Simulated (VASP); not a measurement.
# Al15N15O (a cell with a defect) in VASP: a series of runs, part 2 of 2

VASP 6.6.1. Earlier steps stand in the parts before.

## 4. Single point, PBE

INCAR

```
PREC = Accurate
ENCUT = 520
EDIFF = 1E-6
ISMEAR = 0
SIGMA = 0.01
LREAL = Auto
LASPH = T
NELM = 120
ALGO = Normal
ISIF = 2
LWAVE = F
LCHARG = T
GGA = PE
LELF = T
LVHAR = T
NBANDS = 84
NELECT = 128.0
GGA_COMPAT = F
ISYM = -1
```

KPOINTS

```
explicit points
1
Reciprocal
  0.25000000   0.25000000   0.25000000 1
```

POSCAR

```
Al15N15O
1.0
    6.2595139128      0.0000000578      0.0000000000
   -3.1297570064      5.4208980350      0.0000000000
    0.0000000000      0.0000000000     10.0348065929
Al O N
15 1 15
Direct
    0.3327612402      0.1672482169      0.2522982703
    0.3303288376      0.1697257775      0.7487824117
    0.1660809004      0.3339120823      0.9925718447
    0.3325547866      0.6629680207      0.2579225529
    0.1695057152      0.8266769205      0.4968209826
    0.3297315887      0.6611231813      0.7451987401
    0.1670790711      0.8338330675      1.0017325290
    0.8370106211      0.1674334394      0.2578940604
    0.6735378787      0.3305784373      0.4968143613
    0.8388368732      0.1702048637      0.7451925827
    0.6662140774      0.3329794364      1.0017141880
    0.8323011523      0.6676377832      0.2514965431
    0.6613058317      0.8386522574      0.4973345845
    0.8321258194      0.6679878835      0.7469265650
    0.6650223435      0.8349857018      1.0000847339
    0.3453949060      0.1548398085      0.4332520064
    0.1691420850      0.3308664745      0.1864542298
    0.3348795742      0.1651439162      0.9421638693
    0.1680864469      0.3318418247      0.7127690955
    0.3409022006      0.6843485618      0.4376688130
    0.1660287252      0.8316956042      0.1905772851
    0.3330736059      0.6737681213      0.9408973766
    0.1677324972      0.8351462305      0.6881178327
    0.8156531603      0.1589824775      0.4376460909
    0.6681731735      0.3338043693      0.1905539087
    0.8262019514      0.1668896514      0.9408794559
    0.6650237350      0.3323333013      0.6881336214
    0.8311474805      0.6688554482      0.4398303390
    0.6685159034      0.8313700299      0.1877971270
    0.8319164071      0.6681004168      0.9389220880
    0.6670647407      0.8327333645      0.6919342205
```

Potentials or basis: VASP PAW PBE potentials, release 64 (Al, O, N).

Command:

```sh
$ cat potpaw_PBE.64/Al/POTCAR potpaw_PBE.64/O/POTCAR potpaw_PBE.64/N/POTCAR > POTCAR
$ mpirun -np 1 vasp_std > vasp.out
```

OUTCAR:

```text
PREC = Accurate
   ENCUT = 520
   EDIFF = 1E-6
   ISMEAR = 0
   LREAL = Auto
   LASPH = T
   NELM = 120
   ISIF = 2
   GGA = PE
   NELECT = 128.0
   ISYM = -1

 ion  position               nearest neighbor table
   1  0.333  0.167  0.252-  16 1.82  17 1.89  25 1.92  21 1.92   5 3.07   9 3.07   7 3.10  11 3.10
                             4 3.10   8 3.10  12 3.13  12 3.13   8 3.16   4 3.16   3 3.17
   2  0.330  0.170  0.749-  19 1.80  23 1.91  27 1.91  18 1.94   3 3.03   6 3.08  10 3.08  11 3.12
                             7 3.12  14 3.13  14 3.13   5 3.14   9 3.14  10 3.18   6 3.18
   3  0.166  0.334  0.993-  18 1.90  22 1.91  26 1.91  17 1.95   2 3.03   6 3.05  10 3.05  11 3.13
                             7 3.13  15 3.13  15 3.13   7 3.13  11 3.13   1 3.17   8 3.20   4 3.21
   4  0.333  0.663  0.258-  20 1.81  17 1.94  21 1.94  29 1.95   5 2.98  13 2.99   8 3.10   1 3.10
                            12 3.11  12 3.15   7 3.15  15 3.15   1 3.16   8 3.16   3 3.21
   5  0.170  0.827  0.497-  20 1.80  16 1.89  23 1.92  28 1.92   4 2.98  13 3.04   6 3.05  12 3.07
                             1 3.07   9 3.10  14 3.11   2 3.14   9 3.15  13 3.22
   6  0.330  0.661  0.745-  19 1.81  31 1.91  23 1.91  22 1.97   3 3.05   5 3.05  13 3.07  10 3.07
                             2 3.08  14 3.12  14 3.14  15 3.14   7 3.15   2 3.18  10 3.19
   7  0.167  0.834  0.002-  22 1.87  18 1.89  21 1.90  30 1.92  12 3.09   1 3.10  15 3.11   2 3.12
                            11 3.12   3 3.13   3 3.13  11 3.14  14 3.14  15 3.15   6 3.15   4 3.15
   8  0.837  0.167  0.258-  24 1.81  17 1.94  25 1.94  29 1.95   9 2.98  13 2.99   4 3.10   1 3.10
                            12 3.11  12 3.15  11 3.15  15 3.15   1 3.16   4 3.16   3 3.20
   9  0.674  0.331  0.497-  24 1.80  16 1.89  27 1.92  28 1.92   8 2.98  13 3.04  10 3.05  12 3.07
[... 15 lines left out ...]
  18  0.335  0.165  0.942-   7 1.89  11 1.89   3 1.90   2 1.94
  19  0.168  0.332  0.713-   2 1.80  10 1.81   6 1.81
  20  0.341  0.684  0.438-   5 1.80   4 1.81  13 1.84
  21  0.166  0.832  0.191-   7 1.90  12 1.91   1 1.92   4 1.94
  22  0.333  0.674  0.941-   7 1.87  15 1.90   3 1.91   6 1.97
  23  0.168  0.835  0.688-   6 1.91  14 1.91   2 1.91   5 1.92
  24  0.816  0.159  0.438-   9 1.80   8 1.81  13 1.84
  25  0.668  0.334  0.191-  11 1.90  12 1.91   1 1.92   8 1.94
  26  0.826  0.167  0.941-  11 1.87  15 1.90   3 1.91  10 1.96
  27  0.665  0.332  0.688-  10 1.91  14 1.91   2 1.91   9 1.92
  28  0.831  0.669  0.440-  12 1.89   9 1.92   5 1.92  13 1.93
  29  0.669  0.831  0.188-  15 1.88  12 1.89   4 1.95   8 1.95
  30  0.832  0.668  0.939-  15 1.91  11 1.92   7 1.92  14 1.93
  31  0.667  0.833  0.692-  14 1.87   6 1.91  10 1.91  13 1.95

IMPORTANT INFORMATION: All symmetrisations will be switched off!
NOSYMM: (Re-)initialisation of all symmetry stuff for point group C_1.

----------------------------------------------------------------------------------------

                                     Primitive cell

  volume of cell :     340.5029

  direct lattice vectors                    reciprocal lattice vectors
     6.259513913  0.000000058  0.000000000     0.159756813  0.092235641  0.000000000
    -3.129757006  5.420898035  0.000000000    -0.000000002  0.184471279  0.000000000
     0.000000000  0.000000000 10.034806593     0.000000000  0.000000000  0.099653141

  length of vectors
     6.259513913  6.259513913 10.034806593     0.184471279  0.184471279  0.099653141

  position of ions in fractional coordinates (direct lattice)
     0.332761240  0.167248217  0.252298270
     0.330328838  0.169725777  0.748782412
     0.166080900  0.333912082  0.992571845
     0.332554787  0.662968021  0.257922553
     0.169505715  0.826676920  0.496820983
     0.329731589  0.661123181  0.745198740
[... 23 lines left out ...]
     0.831916407  0.668100417  0.938922088
     0.667064741  0.832733365  0.691934221

  ion indices of the primitive-cell ions
   primitive index   ion index
                 1           1
[... 49 lines left out ...]
   NGXF,Y,Z  is equivalent  to a cutoff of  25.50, 25.50, 26.51 a.u.
 SYSTEM =  unknown system
   PREC   = accura    normal or accurate (medium, high low for compatibility)
   ISTART =      0    job   : 0-new  1-cont  2-samecut
   ICHARG =      2    charge: 1-file 2-atom 10-const
   ISPIN  =      1    spin polarized calculation?
   LNONCOLLINEAR =      F non collinear calculations
   LSORBIT =      F    spin-orbit coupling
   LASPH  =      T    aspherical Exc in radial PAW
   ENCUT  =  520.0 eV  38.22 Ry    6.18 a.u.  11.64 11.64 18.66*2*pi/ulx,y,z
   NELM   =    120;   NELMIN=  2; NELMDL= -5     # of ELM steps
   EDIFF  = 0.1E-05   stopping-criterion for ELM
   LREAL  =      T    real-space projection
   EDIFFG = 0.1E-04   stopping-criterion for IOM
   NSW    =      0    number of steps for IOM
   IBRION =     -1    ionic relax: 0-MD 1-quasi-New 2-CG
   NFREE  =      0    steps in history (QN), initial steepest desc. (CG)
   ISIF   =      2    stress and relaxation
   ISYM   =     -1    0-nonsym 1-usesym 2-fastsym
   POTIM  = 0.5000    time-step for ionic-motion
   TEBEG  =    0.0;   TEEND  =   0.0 temperature during run
   PSTRESS=    0.0 pullay stress
   NELECT =     128.0000    total number of electrons
   NUPDOWN=      -1.0000    fix difference up-down
   EMIN   =  10.00;   EMAX   =-10.00  energy-range for DOS
   EFERMI =   0.00;   METHOD = LEGACY
   ISMEAR =     0;   SIGMA  =   0.01  broadening in eV -4-tet -1-fermi 0-gaus
   EFERMI_NEDOS =   21; number of points for ismear=-14 and -15
   IALGO  =     38    algorithm
   IMIX   =      4    mixing-type and parameters
     AMIX     =   0.40;   BMIX     =  1.00
     AMIX_MAG =   1.60;   BMIX_MAG =  1.00
  volume/ion in A,a.u.               =      10.98        74.12
  Fermi-wavevector in a.u.,A,eV,Ry     =   1.181511  2.232733 18.993310  1.395969
  Thomas-Fermi vector in A             =   2.317783
   LORBIT       =      0    0 simple, 1 ext, 2 COOP (PROOUT), +10 PAW based schemes
   GGA     = PE    functional components
   LHFCALC =     F    Hartree Fock is set to
   AEXX    =    0.0000 exact exchange contribution
   IVDW    =     0    specifies the selected vdW correction
   LEPSILON=     F    determine dielectric tensor
   LRPA    =     F    only Hartree local field effects (RPA)
 non-spin polarized calculation
 Gauss-broadening in eV      SIGMA  =   0.01
  energy-cutoff  :      520.00
  volume of cell :      340.50
 maximum number of plane-waves:      9148
 NGX is ok and might be reduce to    48
   NGX = 23   NGY = 23   NGZ = 37

 number of electron     127.9999997 magnetization

 Free energy of the ion-electron system (eV)
  ---------------------------------------------------
  ext. energy  EPLUGINS =         0.00000000
  ---------------------------------------------------
  free energy    TOTEN  =      -216.88993413 eV

  energy without entropy =     -216.88993413  energy(sigma->0) =     -216.88993413

 E-fermi :   6.6712     XC(G=0): -10.7049

 val. band max:        6.5771977285   @ k =   0.2500   0.2500   0.2500
 cond. band min:      10.8021628627   @ k =   0.2500   0.2500   0.2500
 fundamental gap:      4.2249651342
 Fermi energy:         6.6711823540

 k-point     1 :       0.2500    0.2500    0.2500
  band No.  band energies     occupation
      1     -12.3258      2.00000
      2      -9.2559      2.00000
      3      -8.7582      2.00000
      4      -8.6498      2.00000
      5      -8.5323      2.00000
      6      -8.2562      2.00000
[... 68 lines left out ...]
     75      12.4677      0.00000
     76      12.6224      0.00000
 [bands above 76 left out]

------------------------ aborting loop because EDIFF is reached ----------------------------------------

  FORCE on cell =-STRESS in cart. coord.  units (eV):
  Direction    XX          YY          ZZ          XY          YZ          ZX
  --------------------------------------------------------------------------------------
  -------------------------------------------------------------------------------------
  Total       20.9296053     10.9361878     22.7964271     -8.6472392      0.5125229     -0.3346123
  in kB       98.4806179     51.4583295    107.2646231    -40.6880803      2.4115872     -1.5744601
  external PRESSURE =      85.7345235 kB  Pullay stress =       0.0000000 kB

 VOLUME and BASIS-vectors are now :
 -----------------------------------------------------------------------------
  energy-cutoff  :      520.00
  volume of cell :      340.50
      direct lattice vectors                 reciprocal lattice vectors
     6.259513913  0.000000058  0.000000000     0.159756813  0.092235641  0.000000000
    -3.129757006  5.420898035  0.000000000    -0.000000002  0.184471279  0.000000000
     0.000000000  0.000000000 10.034806593     0.000000000  0.000000000  0.099653141

 POSITION                                       TOTAL-FORCE (eV/Angst)
 -----------------------------------------------------------------------------------
      1.55948      0.90664      2.53176        -0.009842      0.005638     -0.003209
      1.53650      0.92007      7.51389         0.000471     -0.000249     -0.002215
     -0.00548      1.81010      9.96027        -0.004999      0.002890     -0.016293
      0.00670      3.59388      2.58820         0.004996     -0.006190     -0.004322
     -1.52627      4.48133      4.98550        -0.007657     -0.014560      0.009711
     -0.00520      3.58388      7.47793         0.007226      0.001396     -0.001763
[... 23 lines left out ...]
      3.11640      3.62170      9.42190         0.005927     -0.003414     -0.004109
      1.56925      4.51416      6.94343        -0.007112      0.004277     -0.000728
 -----------------------------------------------------------------------------------
    total drift:                               -0.000223      0.000307     -0.008492

  FREE ENERGIE OF THE ION-ELECTRON SYSTEM (eV)
  ---------------------------------------------------
  free  energy   TOTEN  =      -216.8899341348 eV

  energy  without entropy=     -216.8899341348  energy(sigma->0) =     -216.88993413
```

Wall time 2.8 min (1 thread of Intel Xeon 8259CL, shared host); peak memory 0.39 GiB.

What came out:

| Item | Value |
| --- | --- |
| Free energy | -216.8899 eV |
| Largest force | 0.020 eV/Å |

Forces on the atoms (eV/Å):
```
Al  -0.010  0.006 -0.003
Al   0.000  0.000 -0.002
Al  -0.005  0.003 -0.016
Al   0.005 -0.006 -0.004
Al  -0.008 -0.015  0.010
Al   0.007  0.001 -0.002
Al  -0.003  0.005  0.003
Al   0.008 -0.001 -0.004
Al   0.010  0.014  0.010
Al   0.003 -0.007 -0.002
Al  -0.006  0.000  0.003
Al   0.002 -0.001 -0.002
Al  -0.003  0.002 -0.006
Al   0.002  0.000  0.005
Al  -0.005  0.003  0.006
O    0.007 -0.005  0.000
N   -0.007  0.004  0.002
N    0.008 -0.005 -0.004
N   -0.003  0.002  0.009
N    0.008  0.003  0.004
N   -0.006 -0.001 -0.005
N    0.005 -0.001  0.002
N   -0.003  0.004 -0.001
N    0.002 -0.008  0.004
N   -0.002  0.005 -0.005
N    0.003 -0.004  0.002
N   -0.006  0.000 -0.001
N   -0.001  0.000  0.005
N   -0.004  0.002 -0.002
N    0.006 -0.003 -0.004
N   -0.007  0.004 -0.001
```

Levels at points of the mesh, in eV from the Fermi level:
```
           k point  band 62  band 63  band 64  band 65  band 66  band 67
(0.25, 0.25, 0.25)    -0.86    -0.72    -0.09     4.13     4.53     4.71
```

Caveat: the cell carries a net charge on a neutralising background, which shifts energy and pressure; the cell is charged against a uniform background, so pressure and absolute levels hang on convention.

## 5. Single point, PBE

INCAR

```
SYSTEM = Al15N15O
ALGO = Normal ; EDIFF = 1E-6
ENCUT = 520 ; GGA = PE
GGA_COMPAT = .FALSE. ; ISIF = 2
ISMEAR = 0 ; ISYM = -1
LASPH = .TRUE. ; LCHARG = .FALSE.
LREAL = Auto ; LWAVE = .FALSE.
NBANDS = 84 ; NELM = 120
PREC = Accurate ; SIGMA = 0.01
```

KPOINTS is that of step 4.

POSCAR

```
Al15N15O
1.0
    6.2595139128      0.0000000578      0.0000000000
   -3.1297570064      5.4208980350      0.0000000000
    0.0000000000      0.0000000000     10.0348065929
Al O N
15 1 15
Direct
    0.3288431937      0.1713945077      0.2518704495
    0.3284545480      0.1715625235      0.7510502711
    0.1642186799      0.3357551597      0.9997101441
    0.3461558176      0.6815884301      0.2448939279
    0.1817722137      0.8505488011      0.5025220743
    0.3299279358      0.6574114950      0.7498933910
    0.1683155783      0.8362426836      1.0008603188
    0.8184101748      0.1540824125      0.2446346482
    0.6497135539      0.3182110854      0.5023576064
    0.8425487486      0.1699592259      0.7500101162
    0.6637450847      0.3318240848      1.0008325186
    0.8360016706      0.6644350238      0.2470588292
    0.6891285104      0.8111826870      0.5166673918
    0.8396000345      0.6603500072      0.7530558793
    0.6682534278      0.8316557574      0.9948391613
    0.3295482736      0.1705584576      0.4358000514
    0.1619783699      0.3379370031      0.1987216454
    0.3309486995      0.1689510905      0.9432521521
    0.1673575158      0.3326097599      0.6971678455
    0.4286232690      0.7986563845      0.4249573404
    0.1691520142      0.8381222232      0.1908327587
    0.3320853331      0.6706781685      0.9426192053
    0.1733207420      0.8352066454      0.6889562292
    0.7007393336      0.0708883012      0.4243536531
    0.6621036227      0.3314264285      0.1907713922
    0.8290963471      0.1677939603      0.9426870775
    0.6647266131      0.3263157751      0.6888654008
    0.8472097317      0.6528756577      0.4396075601
    0.6733713788      0.8268553175      0.1824519149
    0.8350145839      0.6648682668      0.9403778241
    0.6729683297      0.8267193452      0.6987035315
```

Command:

```sh
$ cat potpaw_PBE.64/Al/POTCAR potpaw_PBE.64/O/POTCAR potpaw_PBE.64/N/POTCAR > POTCAR
$ mpirun -np 1 vasp_std > vasp.out
```

Run time: 2.6 min. Hardware: 1 thread of Intel Xeon 8259CL, shared host; peak memory 0.38 GiB.

The run converged. Its results:

| Item | Value |
| --- | --- |
| Free energy | -229.7358 eV |
| Pressure | 0.1 GPa |
| Largest force | 0.030 eV/Å |
| Band gap on the k mesh | 2.65 eV |

Forces in eV/Å, atoms in the order of the input:
```
Al  -0.008  0.004 -0.015
Al   0.004 -0.002  0.002
Al  -0.003  0.002 -0.004
Al  -0.001 -0.001  0.001
Al  -0.002 -0.008  0.008
Al  -0.001  0.004  0.003
Al   0.001 -0.004  0.002
Al  -0.001  0.002  0.003
Al   0.007  0.004  0.007
Al  -0.004 -0.001  0.003
Al   0.004  0.001  0.002
Al  -0.001  0.001 -0.003
Al   0.004 -0.002 -0.002
Al   0.001  0.000  0.008
Al   0.002 -0.001  0.004
O    0.006 -0.001  0.001
N   -0.001  0.000  0.004
N    0.000  0.000 -0.003
N   -0.003  0.002  0.002
N   -0.018 -0.024 -0.003
N   -0.003  0.000 -0.003
N    0.000  0.001 -0.002
N    0.002 -0.002  0.001
N    0.011  0.028 -0.004
N   -0.002  0.002 -0.002
N   -0.001 -0.001 -0.002
N    0.002 -0.001  0.002
N   -0.002  0.001 -0.001
N    0.003 -0.002 -0.005
N   -0.001  0.001 -0.004
N    0.003 -0.002 -0.004
```

Stress tensor (GPa, compression positive):
```
 1.40 -5.32  0.78
-5.32 -4.75 -0.45
 0.78 -0.45  3.77
```

Levels at points of the mesh, in eV from the valence-band top:
| k point | band 60 | band 61 | band 62 | band 63 | band 64 | band 65 | band 66 | band 67 |
| --- | --- | --- | --- | --- | --- | --- | --- | --- |
| (0.25, 0.25, 0.25) | -1.20 | -1.13 | -0.99 | 0.00 | 2.65 | 4.90 | 5.04 | 5.17 |

## 6. Single point, PBE, collinear spin

INCAR

```
SYSTEM = Al15N15O
PREC = Accurate
ENCUT = 520
EDIFF = 1E-6
ISMEAR = 0
SIGMA = 0.01
LREAL = Auto
LASPH = .True.
NELM = 200
ALGO = Normal
ISIF = 2
LWAVE = .False.
LCHARG = .False.
ISPIN = 2
MAGMOM = 0 0 0 0 0 0 0 0 0 0 0 0 0 0 0 0 0.01 0.01 0.19 0.26 0 0.01 0 0.25 0 0.01 0 0.01 0 0 0
LORBIT = 11
NUPDOWN = 1.0
GGA = PE
NBANDS = 88
NELECT = 127.0
GGA_COMPAT = .False.
ISYM = -1
```

KPOINTS is that of step 5.

POSCAR

```
Al15N15O
1.0
    6.2595139102      0.0000000601      0.0000000000
   -3.1297570100      5.4208980298      0.0000000000
    0.0000000000      0.0000000000     10.0348065900
Al O N
15 1 15
Direct
    0.3337422060      0.1669133494      0.2518338195
    0.3293952949      0.1706651958      0.7482801178
    0.1652476506      0.3346818808      0.9974653799
    0.3365446694      0.6660887901      0.2541668900
    0.1699258439      0.8320841155      0.4990664715
    0.3306306699      0.6648774629      0.7462861452
    0.1670807430      0.8345691024      1.0008723257
    0.8338379121      0.1636096663      0.2540993459
    0.6680498695      0.3299686173      0.4990580010
    0.8351604387      0.1693610195      0.7463569974
    0.6653845316      0.3330696919      1.0009310268
    0.8340170295      0.6664767841      0.2500167301
    0.6683809859      0.8312116821      0.5029795773
    0.8330364587      0.6670905897      0.7492664088
    0.6658701969      0.8341866184      0.9987928740
    0.3442140589      0.1559830007      0.4336437566
    0.1687509733      0.3313918555      0.1904093895
    0.3320436579      0.1676446188      0.9409330702
    0.1656012600      0.3344756164      0.7038160116
    0.3538559775      0.6990968757      0.4371433961
    0.1686958950      0.8327343163      0.1905490954
    0.3319087515      0.6713306110      0.9402953514
    0.1678313896      0.8365869707      0.6884123502
    0.7993930455      0.1449055214      0.4368128037
    0.6680014726      0.3321976266      0.1904900035
    0.8285085608      0.1680938394      0.9404114537
    0.6636274655      0.3322169716      0.6884561639
    0.8344402598      0.6654206615      0.4396743393
    0.6698263999      0.8301645677      0.1869978621
    0.8324623830      0.6676186887      0.9395492811
    0.6678672787      0.8319503619      0.6933158708
```

Potentials or basis: VASP PAW PBE potentials, release 64 (Al, O, N).

Command:

```sh
$ cat potpaw_PBE.64/Al/POTCAR potpaw_PBE.64/O/POTCAR potpaw_PBE.64/N/POTCAR > POTCAR
$ mpirun -np 1 vasp_std > vasp.out
```

Run time: 5.4 min. Hardware: 1 thread of Intel Xeon 8259CL, shared host; peak memory 0.54 GiB.

It converged, with:

```yaml
Free_energy: -223.5001 eV
Largest_force: 0.026 eV/Å
Net_moment: 1.00 μB per cell
Site_moments: Al -0.00, +0.00, -0.01 (each value once); O +0.00; N +0.01, +0.17, +0.23, +0.00, -0.00, +0.22 (each value once) μB
Valence_electrons_inside_the_program's_atomic_spheres: Al 0.80, 0.82, 0.81, 0.84 (each value once); O 5.13; N 3.83, 3.84, 3.80, 3.85, 3.86 (each value once)
```

Forces in eV/Å, atoms in the order of the input:
```
Al  -0.002  0.001 -0.001
Al  -0.015  0.008  0.000
Al  -0.006  0.004 -0.001
Al   0.004  0.002 -0.006
Al  -0.002 -0.021  0.013
Al   0.000 -0.014  0.008
Al  -0.006  0.000  0.002
Al   0.001 -0.006 -0.006
Al   0.018  0.013  0.013
Al   0.012  0.008  0.008
Al  -0.004  0.006  0.002
Al   0.004 -0.001  0.009
Al  -0.003  0.001  0.006
Al   0.002  0.000  0.006
Al   0.001 -0.001 -0.005
O    0.004 -0.003 -0.008
N   -0.008  0.004  0.003
N    0.007 -0.004 -0.003
N    0.003 -0.002  0.002
N    0.008  0.014 -0.001
N   -0.001 -0.003 -0.003
N    0.004  0.000 -0.003
N   -0.003  0.000 -0.006
N   -0.008 -0.013 -0.001
N    0.002  0.001 -0.003
N    0.002 -0.004 -0.004
N   -0.002  0.002 -0.006
N   -0.005  0.002 -0.003
N   -0.005  0.004  0.005
N   -0.001  0.000 -0.001
N   -0.002  0.001 -0.016
```

Caveat: the cell carries a net charge on a neutralising background, which shifts energy and pressure; the cell is charged against a uniform background, so pressure and absolute levels hang on convention; the total moment is fixed, so each spin has its own Fermi level and the state may be an excited one.
